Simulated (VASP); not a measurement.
# LiF (Fm-3m) in VASP: further runs

LiF is run at these levels: r2SCAN; tasks: single point.

Everything below comes from runs of VASP 6.6.1. Logs are shortened: lines on timing, memory, paths and dates and some standing lists are left out, and cuts for length are marked.

## 1. The cell of the first run

Symmetry: Fm-3m, No. 225, cubic system. Conventional cell: a = 3.804 Å, b = 3.804 Å, c = 3.804 Å, α = 90.00°, β = 90.00°, γ = 90.00°. Li (site symmetry m-3m) has 6 F at 1.90 Å within 2.5 Å. Within 2.5 Å of F (site symmetry m-3m) lie 6 Li at 1.90 Å.

## 2. Single point, r2SCAN

Input file POSCAR:

```
LiF
1.0
    0.0000000000      1.9021673569      1.9021673569
    1.9021673569      0.0000000000      1.9021673569
    1.9021673569      1.9021673569      0.0000000000
Li F
1 1
Direct
    0.0000000000      0.0000000000      0.0000000000
    0.5000000000      0.5000000000      0.5000000000
```

Input file INCAR.step1:

```
PREC = Accurate
ENCUT = 520
ISMEAR = 0
SIGMA = 0.01
LREAL = F
LASPH = T
NELM = 60
NBANDS = 12
GGA = PE
ALGO = Normal
EDIFF = 1E-4
LWAVE = T
LCHARG = F
```

Input file INCAR.step2:

```
PREC = Accurate
ENCUT = 520
EDIFF = 1E-7
ISMEAR = 0
SIGMA = 0.01
LREAL = F
LASPH = T
NELM = 60
ALGO = Normal
ISIF = 2
LWAVE = F
LCHARG = F
METAGGA = R2SCAN
LMIXTAU = T
NBANDS = 12
ISTART = 1
```

Input file KPOINTS:

```
regular mesh
0
Gamma
  10 10 10
```

Potentials or basis: VASP PAW PBE potentials, release 64 (Li_sv, F).

Run with:

```sh
> cat potpaw_PBE.64/Li_sv/POTCAR potpaw_PBE.64/F/POTCAR > POTCAR
> cp INCAR.step1 INCAR
> mpirun -np 1 vasp_std > vasp.out
> cp INCAR.step2 INCAR
> mpirun -np 1 vasp_std > vasp.out
```

OUTCAR:

```text
PREC = Accurate
   ENCUT = 520
   EDIFF = 1E-7
   ISMEAR = 0
   LREAL = F
   LASPH = T
   NELM = 60
   ISIF = 2
   METAGGA = R2SCAN
   ISTART = 1

 ion  position               nearest neighbor table
   1  0.000  0.000  0.000-   2 1.90   2 1.90   2 1.90   2 1.90   2 1.90   2 1.90
   2  0.500  0.500  0.500-   1 1.90   1 1.90   1 1.90   1 1.90   1 1.90   1 1.90

  LATTYP: Found a face centered cubic cell.
 ALAT       =     3.8043347138

  Lattice vectors:

 A1 = (   0.0000000000,   1.9021673569,   1.9021673569)
 A2 = (   1.9021673569,   0.0000000000,   1.9021673569)
 A3 = (   1.9021673569,   1.9021673569,   0.0000000000)

Analysis of symmetry for initial positions (statically):
=====================================================================
 Subroutine PRICEL returns:
 Original cell was already a primitive cell.

 Routine SETGRP: Setting up the symmetry group for a
 face centered cubic supercell.

 Subroutine GETGRP returns: Found 48 space group operations
 (whereof 48 operations were pure point group operations)
 out of a pool of 48 trial point group operations.

The static configuration has the point symmetry O_h .

Analysis of symmetry for dynamics (positions and initial velocities):
=====================================================================
 Subroutine PRICEL returns:
 Original cell was already a primitive cell.

 Routine SETGRP: Setting up the symmetry group for a
 face centered cubic supercell.

 Subroutine GETGRP returns: Found 48 space group operations
 (whereof 48 operations were pure point group operations)
 out of a pool of 48 trial point group operations.

The dynamic configuration has the point symmetry O_h .

 Subroutine INISYM returns: Found 48 space group operations
 (whereof 48 operations are pure point group operations),
 and found     1 'primitive' translations

----------------------------------------------------------------------------------------

                                     Primitive cell

  volume of cell :      13.7650

  direct lattice vectors                    reciprocal lattice vectors
     0.000000000  1.902167357  1.902167357    -0.262858049  0.262858049  0.262858049
     1.902167357  0.000000000  1.902167357     0.262858049 -0.262858049  0.262858049
     1.902167357  1.902167357  0.000000000     0.262858049  0.262858049 -0.262858049

  length of vectors
     2.690070874  2.690070874  2.690070874     0.455283496  0.455283496  0.455283496

  position of ions in fractional coordinates (direct lattice)
     0.000000000  0.000000000  0.000000000
     0.500000000  0.500000000  0.500000000

  ion indices of the primitive-cell ions
   primitive index   ion index
                 1           1
                 2           2

----------------------------------------------------------------------------------------

 KPOINTS: regular mesh

Automatic generation of k-mesh.
 Grid dimensions read from file:
 generate k-points for:   10   10   10

 Generating k-lattice:

  Cartesian coordinates                     Fractional coordinates (reciprocal lattice)
    -0.026285805  0.026285805  0.026285805     0.100000000  0.000000000  0.000000000
     0.026285805 -0.026285805  0.026285805     0.000000000  0.100000000  0.000000000
     0.026285805  0.026285805 -0.026285805     0.000000000  0.000000000  0.100000000

  Length of vectors
     0.045528350  0.045528350  0.045528350

  Shift w.r.t. Gamma in fractional coordinates (k-lattice)
     0.000000000  0.000000000  0.000000000

 Subroutine IBZKPT returns following result:
 ===========================================

 Found     47 irreducible k-points:

 Following reciprocal coordinates:
            Coordinates               Weight
  0.000000  0.000000  0.000000      1.000000
  0.100000  0.000000  0.000000      8.000000
  0.200000  0.000000  0.000000      8.000000
  0.300000  0.000000  0.000000      8.000000
  0.400000  0.000000  0.000000      8.000000
  0.500000  0.000000  0.000000      4.000000
[... 16 lines left out ...]
  0.300000  0.300000  0.000000      6.000000
  0.400000  0.300000  0.000000     24.000000
 [... further k-points ...]
   k-points           NKPTS =     47   k-points in BZ     NKDIM =     47   number of bands    NBANDS=     12
   number of dos      NEDOS =    301   number of ions     NIONS =      2
   total plane-waves  NPLWV =   8000
   dimension x,y,z NGX =    20 NGY =   20 NGZ =   20
   dimension x,y,z NGXF=    40 NGYF=   40 NGZF=   40
   ions per type =               1   1
   NGX,Y,Z   is equivalent  to a cutoff of  12.36, 12.36, 12.36 a.u.
   NGXF,Y,Z  is equivalent  to a cutoff of  24.72, 24.72, 24.72 a.u.
 SYSTEM =  unknown system
   PREC   = accura    normal or accurate (medium, high low for compatibility)
   ISTART =      1    job   : 0-new  1-cont  2-samecut
   ICHARG =      0    charge: 1-file 2-atom 10-const
   ISPIN  =      1    spin polarized calculation?
   LNONCOLLINEAR =      F non collinear calculations
   LSORBIT =      F    spin-orbit coupling
   LASPH  =      T    aspherical Exc in radial PAW
   ENCUT  =  520.0 eV  38.22 Ry    6.18 a.u.   5.00  5.00  5.00*2*pi/ulx,y,z
   NELM   =     60;   NELMIN=  2; NELMDL=  0     # of ELM steps
   EDIFF  = 0.1E-06   stopping-criterion for ELM
   LREAL  =      F    real-space projection
   EDIFFG = 0.1E-05   stopping-criterion for IOM
   NSW    =      0    number of steps for IOM
   IBRION =     -1    ionic relax: 0-MD 1-quasi-New 2-CG
   NFREE  =      0    steps in history (QN), initial steepest desc. (CG)
   ISIF   =      2    stress and relaxation
   ISYM   =      2    0-nonsym 1-usesym 2-fastsym
   POTIM  = 0.5000    time-step for ionic-motion
   TEBEG  =    0.0;   TEEND  =   0.0 temperature during run
   PSTRESS=    0.0 pullay stress
   NELECT =      10.0000    total number of electrons
   NUPDOWN=      -1.0000    fix difference up-down
   EMIN   =  10.00;   EMAX   =-10.00  energy-range for DOS
   EFERMI =   0.00;   METHOD = LEGACY
   ISMEAR =     0;   SIGMA  =   0.01  broadening in eV -4-tet -1-fermi 0-gaus
   EFERMI_NEDOS =   21; number of points for ismear=-14 and -15
   IALGO  =     38    algorithm
   IMIX   =      4    mixing-type and parameters
     AMIX     =   0.40;   BMIX     =  1.00
     AMIX_MAG =   1.60;   BMIX_MAG =  1.00
  volume/ion in A,a.u.               =       6.88        46.45
  Fermi-wavevector in a.u.,A,eV,Ry     =   1.471689  2.781089 29.468439  2.165869
  Thomas-Fermi vector in A             =   2.586795
   LORBIT       =      0    0 simple, 1 ext, 2 COOP (PROOUT), +10 PAW based schemes
   METAGGA = R2SCAN    functional components
   LHFCALC =     F    Hartree Fock is set to
   AEXX    =    0.0000 exact exchange contribution
   IVDW    =     0    specifies the selected vdW correction
   LEPSILON=     F    determine dielectric tensor
   LRPA    =     F    only Hartree local field effects (RPA)
 non-spin polarized calculation
 Gauss-broadening in eV      SIGMA  =   0.01
  energy-cutoff  :      520.00
  volume of cell :       13.76
 maximum number of plane-waves:       388
   NGX =  9   NGY =  9   NGZ =  9

 number of electron       9.9999998 magnetization

 Free energy of the ion-electron system (eV)
  ---------------------------------------------------
  ext. energy  EPLUGINS =         0.00000000
  ---------------------------------------------------
  free energy    TOTEN  =       -11.81180216 eV

  energy without entropy =      -11.81180216  energy(sigma->0) =      -11.81180216

 E-fermi :  -0.3777     XC(G=0): -11.4857

 val. band max:       -0.5023094718   @ k =   0.0000   0.0000   0.0000
 cond. band min:      11.4785503359   @ k =   0.0000   0.0000   0.0000
 fundamental gap:     11.9808598076
 Fermi energy:        -0.3777415638

 k-point     1 :       0.0000    0.0000    0.0000
  band No.  band energies     occupation
      1     -42.2214      2.00000
      2     -22.1140      2.00000
      3      -0.5023      2.00000
      4      -0.5023      2.00000
      5      -0.5023      2.00000
      6      11.4786      0.00000
      7      26.7539      0.00000
      8      26.7539      0.00000
      9      26.7540      0.00000
     10      28.0098      0.00000
     11      28.0098      0.00000
     12      28.0100      0.00000

 k-point     2 :       0.1000    0.0000    0.0000
  band No.  band energies     occupation
      1     -42.2102      2.00000
      2     -22.0682      2.00000
      3      -0.8399      2.00000
      4      -0.5338      2.00000
      5      -0.5338      2.00000
      6      11.7531      0.00000
      7      23.8264      0.00000
      8      25.8355      0.00000
      9      25.8356      0.00000
     10      28.4616      0.00000
     11      28.4618      0.00000
     12      29.1083      0.00000

 k-point     3 :       0.2000    0.0000    0.0000
  band No.  band energies     occupation
      1     -42.1802      2.00000
      2     -21.9413      2.00000
      3      -1.6646      2.00000
      4      -0.6143      2.00000
      5      -0.6143      2.00000
      6      12.3081      0.00000
      7      21.1869      0.00000
      8      24.1395      0.00000
      9      24.1396      0.00000
     10      29.7642      0.00000
     11      29.7644      0.00000
     12      30.2736      0.00000
[... 286 lines left out ...]
 k-point    23 :       0.3000    0.3000    0.0000
  band No.  band energies     occupation
      1     -42.1221      2.00000
      2     -21.5715      2.00000
      3      -2.8406      2.00000
      4      -1.3675      2.00000
      5      -1.3675      2.00000
      6      14.7464      0.00000
      7      19.4672      0.00000
      8      22.0265      0.00000
      9      23.6135      0.00000
     10      23.6136      0.00000
     11      38.4933      0.00000
     12      40.1650      0.00000

 k-point    24 :       0.4000    0.3000    0.0000
  band No.  band energies     occupation
      1     -42.1003      2.00000
      2     -21.4199      2.00000
      3      -3.3946      2.00000
      4      -1.6351      2.00000
      5      -1.4952      2.00000
      6      15.5521      0.00000
      7      18.4748      0.00000
      8      21.5621      0.00000
      9      23.3649      0.00000
     10      24.4286      0.00000
     11      39.1299      0.00000
     12      39.4013      0.00000

 [... further k-points ...]

------------------------ aborting loop because EDIFF is reached ----------------------------------------

  FORCE on cell =-STRESS in cart. coord.  units (eV):
  Direction    XX          YY          ZZ          XY          YZ          ZX
  --------------------------------------------------------------------------------------
  -------------------------------------------------------------------------------------
  Total        1.2203257      1.2203257      1.2203257      0.0000000      0.0000000     -0.0000000
  in kB      142.0398362    142.0398362    142.0398362      0.0000000      0.0000000     -0.0000000
  external PRESSURE =     142.0398362 kB  Pullay stress =       0.0000000 kB

 VOLUME and BASIS-vectors are now :
 -----------------------------------------------------------------------------
  energy-cutoff  :      520.00
  volume of cell :       13.76
      direct lattice vectors                 reciprocal lattice vectors
     0.000000000  1.902167357  1.902167357    -0.262858049  0.262858049  0.262858049
     1.902167357  0.000000000  1.902167357     0.262858049 -0.262858049  0.262858049
     1.902167357  1.902167357  0.000000000     0.262858049  0.262858049 -0.262858049

 POSITION                                       TOTAL-FORCE (eV/Angst)
 -----------------------------------------------------------------------------------
      0.00000      0.00000      0.00000        -0.000000     -0.000000      0.000000
      1.90217      1.90217      1.90217         0.000000      0.000000      0.000000
 -----------------------------------------------------------------------------------
    total drift:                                0.000000      0.000000      0.000000

  FREE ENERGIE OF THE ION-ELECTRON SYSTEM (eV)
  ---------------------------------------------------
  free  energy   TOTEN  =       -11.8118021600 eV

  energy  without entropy=      -11.8118021600  energy(sigma->0) =      -11.81180216
```

It took 40 s on 1 thread of Intel Xeon 6975P-C, shared host; peak memory 0.12 GiB.

What came out:

- Free energy: -11.8118 eV
- Band gap on the k mesh: 11.98 eV

Caveat: the cutoff is under 1.25 times the usual one of these potentials, so pressure, stress and relaxed cells hold a basis-set (Pulay) error; the PAW data sets were made with another functional, which shifts forces and pressure a little.

## 3. Single point, r2SCAN

This run uses another cell than the first one, of 7.16 Å³/atom.

Input file POSCAR:

```
LiF
1.0
    0.0000000000      1.9272972392      1.9272972392
    1.9272972392      0.0000000000      1.9272972392
    1.9272972392      1.9272972392      0.0000000000
Li F
1 1
Direct
    0.0000000000      0.0000000000      0.0000000000
    0.5000000000      0.5000000000      0.5000000000
```

Input file INCAR.step1:

```
SYSTEM = LiF
PREC     = Accurate       ! precision mode
ENCUT    = 520            ! plane-wave cutoff, eV
ISMEAR   = 0              ! smearing method
SIGMA    = 0.01           ! smearing width, eV
LREAL    = .False.        ! projectors in reciprocal space
LASPH    = .True.         ! aspherical terms in the spheres
NELM     = 80             ! most SCF steps
NBANDS   = 12             ! bands
GGA      = PE             ! functional
ALGO     = Normal         ! electronic algorithm
EDIFF    = 1E-4           ! SCF threshold, eV
LWAVE    = .True.         ! write WAVECAR
LCHARG   = .False.        ! write CHGCAR
```

Input file INCAR.step2:

```
SYSTEM = LiF
PREC     = Accurate       ! precision mode
ENCUT    = 520            ! plane-wave cutoff, eV
EDIFF    = 1E-6           ! SCF threshold, eV
ISMEAR   = 0              ! smearing method
SIGMA    = 0.01           ! smearing width, eV
LREAL    = .False.        ! projectors in reciprocal space
LASPH    = .True.         ! aspherical terms in the spheres
NELM     = 80             ! most SCF steps
ALGO     = Normal         ! electronic algorithm
ISIF     = 2              ! what is computed and relaxed
LWAVE    = .False.        ! write WAVECAR
LCHARG   = .False.        ! write CHGCAR
METAGGA  = R2SCAN         ! meta-GGA
LMIXTAU  = .True.       
NBANDS   = 12             ! bands
ISTART   = 1
```

Input file KPOINTS:

```
Automatic mesh
0
Gamma
  10 10 10
  0 0 0
```

Potentials or basis: VASP PAW PBE potentials, release 64 (Li_sv, F).

Run with:

```sh
> cat potpaw_PBE.64/Li_sv/POTCAR potpaw_PBE.64/F/POTCAR > POTCAR
> cp INCAR.step1 INCAR
> mpirun -np 1 vasp_std > vasp.out
> cp INCAR.step2 INCAR
> mpirun -np 1 vasp_std > vasp.out
```

Run time: 38 s. Hardware: 1 thread of Intel Xeon 6975P-C, shared host; peak memory 0.12 GiB.

Results (log left out):

| Property | Result |
| --- | --- |
| Free energy | -11.8570 eV |
| Band gap on the k mesh | 11.61 eV |

Levels at points of the mesh, in eV from the valence-band top:
| k point | band 3 | band 4 | band 5 | band 6 | band 7 | band 8 |
| --- | --- | --- | --- | --- | --- | --- |
| (0.00, 0.00, 0.00) | 0.00 | 0.00 | 0.00 | 11.61 | 26.83 | 26.83 |
| (0.50, 0.00, 0.00) | -2.92 | -0.29 | -0.29 | 12.60 | 19.84 | 21.55 |
| (0.50, 0.50, 0.00) | -3.62 | -1.22 | -1.22 | 17.45 | 18.10 | 20.84 |

Caveat: the cutoff is under 1.25 times the usual one of these potentials, so pressure, stress and relaxed cells hold a basis-set (Pulay) error; the PAW data sets were made with another functional, which shifts forces and pressure a little. A k mesh can miss the band edges.

## 4. Single point, r2SCAN

This run uses another cell than the first one, of 7.35 Å³/atom.

Input file POSCAR:

```
LiF
1.0
    0.0000000000      1.9446355430      1.9446355430
    1.9446355430      0.0000000000      1.9446355430
    1.9446355430      1.9446355430      0.0000000000
Li F
1 1
Direct
    0.0000000000      0.0000000000      0.0000000000
    0.5000000000      0.5000000000      0.5000000000
```

Input file INCAR.step1:

```
SYSTEM = LiF
PREC = Accurate ; ENCUT = 520
ISMEAR = 0 ; SIGMA = 0.01
LREAL = .False. ; LASPH = .True.
NELM = 100 ; NBANDS = 12
GGA = PE ; ALGO = Normal
EDIFF = 1E-4 ; LWAVE = .True.
LCHARG = .False.
```

Input file INCAR.step2:

```
SYSTEM = LiF
PREC = Accurate ; ENCUT = 520
EDIFF = 1E-6 ; ISMEAR = 0
SIGMA = 0.01 ; LREAL = .False.
LASPH = .True. ; NELM = 100
ALGO = Normal ; ISIF = 2
LWAVE = .False. ; LCHARG = .True.
METAGGA = R2SCAN ; LMIXTAU = .True.
LELF = .True. ; LVHAR = .True.
NBANDS = 12 ; ISTART = 1
```

KPOINTS is that of step 3.

Run with:

```sh
> cat potpaw_PBE.64/Li_sv/POTCAR potpaw_PBE.64/F/POTCAR > POTCAR
> cp INCAR.step1 INCAR
> mpirun -np 1 vasp_std > vasp.out
> cp INCAR.step2 INCAR
> mpirun -np 1 vasp_std > vasp.out
```

It took 34 s on 1 thread of Intel Xeon 6975P-C, shared host; peak memory 0.13 GiB.

Results (log left out):

```
Free energy            : -11.8790 eV
Band gap on the k mesh : 11.33 eV
```

Levels at points of the mesh, in eV from the valence-band top:
| k point | band 2 | band 3 | band 4 | band 5 | band 6 | band 7 | band 8 | band 9 |
| --- | --- | --- | --- | --- | --- | --- | --- | --- |
| (0.00, 0.00, 0.00) | -21.40 | 0.00 | 0.00 | 0.00 | 11.33 | 26.55 | 26.55 | 26.55 |
| (0.50, 0.00, 0.00) | -20.91 | -2.82 | -0.28 | -0.28 | 12.44 | 19.49 | 21.33 | 21.33 |
| (0.50, 0.50, 0.00) | -20.57 | -3.49 | -1.18 | -1.18 | 17.16 | 17.97 | 20.51 | 23.30 |

Caveat: the cutoff is under 1.25 times the usual one of these potentials, so pressure, stress and relaxed cells hold a basis-set (Pulay) error; the PAW data sets were made with another functional, which shifts forces and pressure a little.

## 5. Single point, r2SCAN

This run uses another cell than the first one, of 7.58 Å³/atom.

Input file POSCAR:

```
LiF
1.0
    0.0000000000      1.9640015094      1.9640015094
    1.9640015094      0.0000000000      1.9640015094
    1.9640015094      1.9640015094      0.0000000000
Li F
1 1
Direct
    0.0000000000      0.0000000000      0.0000000000
    0.5000000000      0.5000000000      0.5000000000
```

Input file INCAR.step1:

```
PREC = Accurate
ENCUT = 520
ISMEAR = 0
SIGMA = 0.01
LREAL = False
LASPH = True
NELM = 60
NBANDS = 12
GGA = PE
ALGO = Normal
EDIFF = 1E-4
LWAVE = True
LCHARG = False
```

Input file INCAR.step2:

```
PREC = Accurate
ENCUT = 520
EDIFF = 1E-6
ISMEAR = 0
SIGMA = 0.01
LREAL = False
LASPH = True
NELM = 60
ALGO = Normal
ISIF = 2
LWAVE = False
LCHARG = False
METAGGA = R2SCAN
LMIXTAU = True
NBANDS = 12
ISTART = 1
```

Input file KPOINTS:

```
regular mesh
0
Gamma
  10 10 10
```

Run with:

```sh
> cat potpaw_PBE.64/Li_sv/POTCAR potpaw_PBE.64/F/POTCAR > POTCAR
> cp INCAR.step1 INCAR
> mpirun -np 1 vasp_std > vasp.out
> cp INCAR.step2 INCAR
> mpirun -np 1 vasp_std > vasp.out
```

Run time: 36 s. Hardware: 1 thread of Intel Xeon 6975P-C, shared host; peak memory 0.14 GiB.

The run converged. Its results:

```
Free energy            : -11.8945 eV
Band gap on the k mesh : 11.02 eV
```

Levels at points of the mesh, in eV from the valence-band top:
```csv
k point,band 1,band 2,band 3,band 4,band 5,band 6,band 7,band 8,band 9,band 10
"(0.00, 0.00, 0.00)",-41.93,-21.31,0.00,0.00,0.00,11.02,26.25,26.25,26.25,27.17
"(0.50, 0.00, 0.00)",-41.85,-20.84,-2.72,-0.27,-0.27,12.27,19.11,21.08,21.08,33.74
"(0.50, 0.50, 0.00)",-41.83,-20.52,-3.34,-1.13,-1.13,16.83,17.82,20.12,22.90,22.90
```

Caveat: the cutoff is under 1.25 times the usual one of these potentials, so pressure, stress and relaxed cells hold a basis-set (Pulay) error; the PAW data sets were made with another functional, which shifts forces and pressure a little. A k mesh can miss the band edges.

## 6. The runs side by side

| cell | gap on the mesh (eV) |
| --- | --- |
| a = 2.690 Å, angles 60.0°, 2 atoms | 11.98 |
| a = 2.726 Å, angles 60.0°, 2 atoms | 11.61 |
| a = 2.750 Å, angles 60.0°, 2 atoms | 11.33 |
| a = 2.778 Å, angles 60.0°, 2 atoms | 11.02 |

Alike in all rows: task single point; level r2SCAN; potentials or basis VASP PAW PBE potentials, release 64 (Li_sv, F); no spin polarisation; k mesh 10 × 10 × 10; cutoff (eV) 520; smearing gaussian 0.01 eV.

Caveats: the cutoff is under 1.25 times the usual one of these potentials, so pressure, stress and relaxed cells hold a basis-set (Pulay) error; the PAW data sets were made with another functional, which shifts forces and pressure a little.

Absolute energies hang on the potentials; compare differences alone.
